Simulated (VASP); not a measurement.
# HfN (Fm-3m) in VASP: further runs

HfN is run at these levels: PBE; tasks: relaxation of cell and atoms, single point.

Everything below comes from runs of VASP 6.6.1. Logs are shortened: lines on timing, memory, paths and dates and some standing lists are left out, and cuts for length are marked.

## Step 1: The cell of the first run

It takes space group Fm-3m (No. 225, cubic). Conventional cell: a = 4.550 Å, b = 4.550 Å, c = 4.550 Å, α = 90.00°, β = 90.00°, γ = 90.00°. Within 3.0 Å of Hf (site symmetry m-3m) lie 6 N at 2.28 Å. Within 3.0 Å of N (site symmetry m-3m) lie 6 Hf at 2.28 Å.

## Step 2: Relaxation of cell and atoms, PBE

Input file INCAR:

```
PREC = Accurate ; ENCUT = 600
EDIFF = 1E-7 ; ISMEAR = 0
SIGMA = 0.1 ; LREAL = F
LASPH = T ; NELM = 120
ALGO = Normal ; ISIF = 3
LWAVE = F ; LCHARG = F
GGA = PE ; IBRION = 2
NSW = 100 ; EDIFFG = -0.002
GGA_COMPAT = F ; NELMIN = 4
```

Input file KPOINTS:

```
regular mesh
0
Gamma
  16 16 16
```

Input file POSCAR:

```
HfN
1.0
    0.0000000000      2.2750925175      2.2750925175
    2.2750925175      0.0000000000      2.2750925175
    2.2750925175      2.2750925175      0.0000000000
Hf N
1 1
Direct
    0.0000000000      0.0000000000      0.0000000000
    0.5000000000      0.5000000000      0.5000000000
```

Potentials or basis: VASP PAW PBE potentials, release 64 (Hf_pv, N).

Started as:

```
> cat potpaw_PBE.64/Hf_pv/POTCAR potpaw_PBE.64/N/POTCAR > POTCAR
> mpirun -np 1 vasp_std > vasp.out
```

OUTCAR:

```text
PREC = Accurate
   ENCUT = 600
   EDIFF = 1E-7
   ISMEAR = 0
   LREAL = F
   LASPH = T
   NELM = 120
   ISIF = 3
   GGA = PE
   IBRION = 2
   NSW = 100
   EDIFFG = -0.002
   NELMIN = 4

 ion  position               nearest neighbor table
   1  0.000  0.000  0.000-   2 2.28   2 2.28   2 2.28   2 2.28   2 2.28   2 2.28
   2  0.500  0.500  0.500-   1 2.28   1 2.28   1 2.28   1 2.28   1 2.28   1 2.28

  LATTYP: Found a face centered cubic cell.
 ALAT       =     4.5501850350

  Lattice vectors:

 A1 = (   0.0000000000,   2.2750925175,   2.2750925175)
 A2 = (   2.2750925175,   0.0000000000,   2.2750925175)
 A3 = (   2.2750925175,   2.2750925175,   0.0000000000)

Analysis of symmetry for initial positions (statically):
=====================================================================
 Subroutine PRICEL returns:
 Original cell was already a primitive cell.

 Routine SETGRP: Setting up the symmetry group for a
 face centered cubic supercell.

 Subroutine GETGRP returns: Found 48 space group operations
 (whereof 48 operations were pure point group operations)
 out of a pool of 48 trial point group operations.

The static configuration has the point symmetry O_h .

Analysis of symmetry for dynamics (positions and initial velocities):
=====================================================================
 Subroutine PRICEL returns:
 Original cell was already a primitive cell.

 Routine SETGRP: Setting up the symmetry group for a
 face centered cubic supercell.

 Subroutine GETGRP returns: Found 48 space group operations
 (whereof 48 operations were pure point group operations)
 out of a pool of 48 trial point group operations.

The dynamic configuration has the point symmetry O_h .

 Subroutine INISYM returns: Found 48 space group operations
 (whereof 48 operations are pure point group operations),
 and found     1 'primitive' translations

----------------------------------------------------------------------------------------

                                     Primitive cell

  volume of cell :      23.5520

  direct lattice vectors                    reciprocal lattice vectors
     0.000000000  2.275092518  2.275092518    -0.219771282  0.219771282  0.219771282
     2.275092518  0.000000000  2.275092518     0.219771282 -0.219771282  0.219771282
     2.275092518  2.275092518  0.000000000     0.219771282  0.219771282 -0.219771282

  length of vectors
     3.217466694  3.217466694  3.217466694     0.380655027  0.380655027  0.380655027

  position of ions in fractional coordinates (direct lattice)
     0.000000000  0.000000000  0.000000000
     0.500000000  0.500000000  0.500000000

  ion indices of the primitive-cell ions
   primitive index   ion index
                 1           1
                 2           2

----------------------------------------------------------------------------------------

 KPOINTS: regular mesh

Automatic generation of k-mesh.
 Grid dimensions read from file:
 generate k-points for:   16   16   16

 Generating k-lattice:

  Cartesian coordinates                     Fractional coordinates (reciprocal lattice)
    -0.013735705  0.013735705  0.013735705     0.062500000  0.000000000  0.000000000
     0.013735705 -0.013735705  0.013735705     0.000000000  0.062500000  0.000000000
     0.013735705  0.013735705 -0.013735705     0.000000000  0.000000000  0.062500000

  Length of vectors
     0.023790939  0.023790939  0.023790939

  Shift w.r.t. Gamma in fractional coordinates (k-lattice)
     0.000000000  0.000000000  0.000000000

 Subroutine IBZKPT returns following result:
 ===========================================

 Found    145 irreducible k-points:

 Following reciprocal coordinates:
            Coordinates               Weight
  0.000000  0.000000  0.000000      1.000000
  0.062500  0.000000  0.000000      8.000000
  0.125000  0.000000  0.000000      8.000000
  0.187500  0.000000  0.000000      8.000000
  0.250000  0.000000  0.000000      8.000000
  0.312500  0.000000  0.000000      8.000000
[... 16 lines left out ...]
 -0.125000  0.062500  0.000000     24.000000
 -0.062500  0.062500  0.000000     12.000000
 [... further k-points ...]
   k-points           NKPTS =    145   k-points in BZ     NKDIM =    145   number of bands    NBANDS=     11
   number of dos      NEDOS =    301   number of ions     NIONS =      2
   total plane-waves  NPLWV =  21952
   dimension x,y,z NGX =    28 NGY =   28 NGZ =   28
   dimension x,y,z NGXF=    56 NGYF=   56 NGZF=   56
   ions per type =               1   1
   NGX,Y,Z   is equivalent  to a cutoff of  14.47, 14.47, 14.47 a.u.
   NGXF,Y,Z  is equivalent  to a cutoff of  28.94, 28.94, 28.94 a.u.
 SYSTEM =  unknown system
   PREC   = accura    normal or accurate (medium, high low for compatibility)
   ISTART =      0    job   : 0-new  1-cont  2-samecut
   ICHARG =      2    charge: 1-file 2-atom 10-const
   ISPIN  =      1    spin polarized calculation?
   LNONCOLLINEAR =      F non collinear calculations
   LSORBIT =      F    spin-orbit coupling
   LASPH  =      T    aspherical Exc in radial PAW
   ENCUT  =  600.0 eV  44.10 Ry    6.64 a.u.   6.43  6.43  6.43*2*pi/ulx,y,z
   NELM   =    120;   NELMIN=  4; NELMDL= -5     # of ELM steps
   EDIFF  = 0.1E-06   stopping-criterion for ELM
   LREAL  =      F    real-space projection
   EDIFFG = -.2E-02   stopping-criterion for IOM
   NSW    =    100    number of steps for IOM
   IBRION =      2    ionic relax: 0-MD 1-quasi-New 2-CG
   NFREE  =      1    steps in history (QN), initial steepest desc. (CG)
   ISIF   =      3    stress and relaxation
   ISYM   =      2    0-nonsym 1-usesym 2-fastsym
   POTIM  = 0.5000    time-step for ionic-motion
   TEBEG  =    0.0;   TEEND  =   0.0 temperature during run
   PSTRESS=    0.0 pullay stress
   NELECT =      15.0000    total number of electrons
   NUPDOWN=      -1.0000    fix difference up-down
   EMIN   =  10.00;   EMAX   =-10.00  energy-range for DOS
   EFERMI =   0.00;   METHOD = LEGACY
   ISMEAR =     0;   SIGMA  =   0.10  broadening in eV -4-tet -1-fermi 0-gaus
   EFERMI_NEDOS =   21; number of points for ismear=-14 and -15
   IALGO  =     38    algorithm
   IMIX   =      4    mixing-type and parameters
     AMIX     =   0.40;   BMIX     =  1.00
     AMIX_MAG =   1.60;   BMIX_MAG =  1.00
  volume/ion in A,a.u.               =      11.78        79.47
  Fermi-wavevector in a.u.,A,eV,Ry     =   1.408519  2.661716 26.992967  1.983927
  Thomas-Fermi vector in A             =   2.530669
   LORBIT       =      0    0 simple, 1 ext, 2 COOP (PROOUT), +10 PAW based schemes
   GGA     = PE    functional components
   LHFCALC =     F    Hartree Fock is set to
   AEXX    =    0.0000 exact exchange contribution
   IVDW    =     0    specifies the selected vdW correction
   LEPSILON=     F    determine dielectric tensor
   LRPA    =     F    only Hartree local field effects (RPA)
 conjugate gradient relaxation of ions
 non-spin polarized calculation
 Gauss-broadening in eV      SIGMA  =   0.10
  energy-cutoff  :      600.00
  volume of cell :       23.55
 maximum number of plane-waves:       817
 NGX is ok and might be reduce to    28

--------------------------------------- Ionic step        1  -------------------------------------------

 number of electron      15.0000000 magnetization

 Free energy of the ion-electron system (eV)
  ---------------------------------------------------
  ext. energy  EPLUGINS =         0.00000000
  ---------------------------------------------------
  free energy    TOTEN  =       -21.76015118 eV

  energy without entropy =      -21.75718708  energy(sigma->0) =      -21.75866913

------------------------ aborting loop because EDIFF is reached ----------------------------------------

  FORCE on cell =-STRESS in cart. coord.  units (eV):
  Direction    XX          YY          ZZ          XY          YZ          ZX
  --------------------------------------------------------------------------------------
  -------------------------------------------------------------------------------------
  Total       -0.4193049     -0.4193049     -0.4193049      0.0000000     -0.0000000     -0.0000000
  in kB      -28.5241887    -28.5241887    -28.5241887      0.0000000     -0.0000000     -0.0000000
  external PRESSURE =     -28.5241887 kB  Pullay stress =       0.0000000 kB
[... 57 lines left out ...]
  energy  without entropy=      -21.7517972888  energy(sigma->0) =      -21.75325690

--------------------------------------- Ionic step        3  -------------------------------------------

 number of electron      15.0000001 magnetization

 Free energy of the ion-electron system (eV)
  ---------------------------------------------------
  ext. energy  EPLUGINS =         0.00000000
  ---------------------------------------------------
  free energy    TOTEN  =       -21.76243945 eV

  energy without entropy =      -21.75949221  energy(sigma->0) =      -21.76096583

 E-fermi :   8.2924     XC(G=0): -12.6774

 val. band max:        8.2919547942   @ k =  -0.1250   0.0625   0.0000
 cond. band min:       8.2961781127   @ k =   0.3750   0.1250   0.0000
 fundamental gap:      0.0042233184
 Fermi energy:         8.2923674821

 k-point     1 :       0.0000    0.0000    0.0000
  band No.  band energies     occupation
      1     -22.9031      2.00000
      2     -22.9031      2.00000
      3     -22.9031      2.00000
      4      -9.1568      2.00000
      5       5.2762      2.00000
      6       5.2762      2.00000
      7       5.2762      2.00000
      8       7.9505      2.00000
      9       7.9505      2.00000
     10       7.9505      2.00000
     11       9.9882      0.00000
[... 309 lines left out ...]
 k-point    24 :      -0.0625    0.0625    0.0000
  band No.  band energies     occupation
      1     -22.9951      2.00000
      2     -22.9263      2.00000
      3     -22.9050      2.00000
      4      -8.9271      2.00000
      5       4.2646      2.00000
      6       4.6241      2.00000
      7       4.9317      2.00000
      8       8.1106      1.98985
      9       8.1227      1.98361
     10       8.5536      0.00022
     11      10.2869      0.00000

 [... further k-points ...]

------------------------ aborting loop because EDIFF is reached ----------------------------------------

  FORCE on cell =-STRESS in cart. coord.  units (eV):
  Direction    XX          YY          ZZ          XY          YZ          ZX
  --------------------------------------------------------------------------------------
  -------------------------------------------------------------------------------------
  Total       -0.0010835     -0.0010835     -0.0010835     -0.0000000     -0.0000000      0.0000000
  in kB       -0.0745052     -0.0745052     -0.0745052     -0.0000000     -0.0000000      0.0000000
  external PRESSURE =      -0.0745052 kB  Pullay stress =       0.0000000 kB
[... 17 lines left out ...]
  FREE ENERGIE OF THE ION-ELECTRON SYSTEM (eV)
  ---------------------------------------------------
  free  energy   TOTEN  =       -21.7624394500 eV

  energy  without entropy=      -21.7594922143  energy(sigma->0) =      -21.76096583

 reached required accuracy - stopping structural energy minimisation
```

Wall time 99 s (1 thread of Intel Xeon 8481C, shared host); peak memory 0.21 GiB.

Results:

- Free energy: -21.7624 eV
- Relaxed volume: 11.65 Å³/atom
- Relaxed cell: a = 3.206 Å, b = 3.206 Å, c = 3.206 Å, α = 60.00°, β = 60.00°, γ = 60.00°
- Space group after relaxing (to 0.1 Å): Fm-3m (No. 225)
- Energy gained by relaxing: 1.1 meV/atom
- Ionic steps: 3
- Pressure after relaxing: 0.0 GPa
- Band gap on the k mesh: zero (an odd number of electrons rules out a gap without spin polarisation)

Step by step:
| step | energy change (eV) | largest force (eV/Å) | pressure (GPa) | volume (Å³) |
| --- | --- | --- | --- | --- |
| 1 | 0.0000 | 0.0000 | -2.85 | 23.55 |
| 2 | 0.0054 | 0.0000 | 5.57 | 22.84 |
| 3 | -0.0023 | 0.0000 | -0.01 | 23.30 |

Final structure:
```
CELL_PARAMETERS angstrom
0.00000 2.26693 2.26693
2.26693 0.00000 2.26693
2.26693 2.26693 0.00000
ATOMIC_POSITIONS crystal
Hf 0.00000 0.00000 0.00000
N 0.50000 0.50000 0.50000
```

Levels at points of the mesh, in eV from the Fermi level:
```tsv
k point	band 6	band 7	band 8	band 9	band 10	band 11
(0.00, 0.00, 0.00)	-3.02	-3.02	-0.34	-0.34	-0.34	1.70
(0.50, 0.00, 0.00)	-6.13	-6.13	3.23	3.65	3.65	4.37
(0.50, 0.50, 0.00)	-3.76	-3.69	-3.69	4.04	5.44	5.47
```

Caveat: spin-orbit coupling is left out, which moves the levels of the heavy elements; an odd number of electrons without spin polarisation forces a metal; a magnetic or distorted state may lie lower.

## Step 3: Single point, PBE

Input file INCAR:

```
PREC = Accurate
ENCUT = 600
EDIFF = 1E-6
ISMEAR = 0
SIGMA = 0.1
LREAL = False
LASPH = True
NELM = 120
ALGO = Normal
ISIF = 2
LWAVE = False
LCHARG = True
GGA = PE
LELF = True
LVHAR = True
NBANDS = 14
GGA_COMPAT = False
```

KPOINTS is that of step 2.

Input file POSCAR:

```
HfN
1.0
    0.0000000000      2.2738020630      2.2738020630
    2.2738020630      0.0000000000      2.2738020630
    2.2738020630      2.2738020630      0.0000000000
Hf N
1 1
Direct
    0.0000000000      0.0000000000      0.0000000000
    0.5000000000      0.5000000000      0.5000000000
```

Potentials or basis: VASP PAW PBE potentials, release 64 (Hf_pv, N).

Started as:

```
> cat potpaw_PBE.64/Hf_pv/POTCAR potpaw_PBE.64/N/POTCAR > POTCAR
> mpirun -np 1 vasp_std > vasp.out
```

Wall time 57 s (1 thread of Intel Xeon 8481C, shared host); peak memory 0.21 GiB.

The run converged. Its results:

- Free energy: -21.7607 eV
- Pressure: -2.4 GPa
- Band gap on the k mesh: zero (an odd number of electrons rules out a gap without spin polarisation)

Levels at points of the mesh, in eV from the Fermi level:
```
           k point  band 5  band 6  band 7  band 8  band 9  band 10  band 11  band 12
(0.00, 0.00, 0.00)   -3.00   -3.00   -3.00   -0.34   -0.34    -0.34     1.61     1.92
(0.50, 0.00, 0.00)   -8.77   -6.09   -6.09    3.19    3.61     3.61     4.32     8.60
(0.50, 0.50, 0.00)   -5.41   -3.72   -3.68   -3.68    3.99     5.36     5.37     5.37
```

Caveat: spin-orbit coupling is left out, which moves the levels of the heavy elements; an odd number of electrons without spin polarisation forces a metal; a magnetic or distorted state may lie lower.
